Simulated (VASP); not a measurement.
Wanted: the native input for a VASP 6.6.1 run.

```yaml
Task: single point
Functional: PBE
Potentials_or_basis: VASP PAW PBE potentials, release 64 (Ga_d, Sb)
Cutoff: 520 eV
k_mesh: 2 × 2 × 2
Occupations: fermi-dirac, width 0.026 eV
Spin: no spin polarisation
Dipole_correction: no
Further_INCAR_settings: LREAL = Auto; ALGO = Normal; EDIFF = 1e-07; NBANDS = 86
```

The structure of GaSb lies in POSCAR:

```
GaSb
1.0
    0.0000000000      6.2061580000      6.2061580000
    6.2061580000      0.0000000000      6.2061580000
    6.2061580000      6.2061580000      0.0000000000
Ga Sb
8 8
Direct
   -0.0054450757      0.0152082818     -0.0090808194
   -0.0064193499      0.0093575607      0.5022497816
   -0.0036691783      0.5154671376     -0.0060091122
   -0.0016871952      0.5036088350      0.4985849538
    0.4954468610     -0.0008988653      0.0098639932
    0.5058179312     -0.0072207314      0.4968136486
    0.4958398578      0.5002229237      0.0096094073
    0.5019195451      0.4901984448      0.5017187767
    0.1340463778      0.1200446395      0.1230945135
    0.1267844776      0.1288844886      0.6204802553
    0.1268719714      0.6219467020      0.1238947671
    0.1223293864      0.6251258025      0.6260452119
    0.6183187731      0.1336546701      0.1296054661
    0.6242830105      0.1157564793      0.6271715931
    0.6246247679      0.6199370045      0.1300553418
    0.6282723547      0.6258574951      0.6227428467
```

These files were run (other wordings do the same):

INCAR

```
PREC     = Accurate       # precision mode
ENCUT    = 520            # plane-wave cutoff, eV
EDIFF    = 1E-7           # SCF threshold, eV
ISMEAR   = -1             # smearing method
SIGMA    = 0.026          # smearing width, eV
LREAL    = Auto         
LASPH    = T              # aspherical terms in the spheres
NELM     = 100            # most SCF steps
ALGO     = Normal         # electronic algorithm
ISIF     = 2              # what is computed and relaxed
LWAVE    = F              # write WAVECAR
LCHARG   = F              # write CHGCAR
GGA      = PE             # functional
NBANDS   = 86             # bands
```

KPOINTS

```
regular mesh
0
Gamma
  2 2 2
```

Potentials or basis: VASP PAW PBE potentials, release 64 (Ga_d, Sb).

Run with:

```sh
$ cat potpaw_PBE.64/Ga_d/POTCAR potpaw_PBE.64/Sb/POTCAR > POTCAR
$ mpirun -np 1 vasp_std > vasp.out
```

It gave:

```yaml
Pressure: 1.1 GPa
Largest_force: 0.962 eV/Å
Band_gap_on_the_k_mesh: 0.13 eV
```

Caveat: the k points lie up to 0.44 Å⁻¹ apart; the atoms stand as in a frame of molecular dynamics; spin-orbit coupling is left out, which moves the levels of the heavy elements.

Run time: 9 min on 1 thread of Intel(R) Xeon(R) 6975P-C (Granite Rapids), on a shared host, peak memory 0.77 GiB.
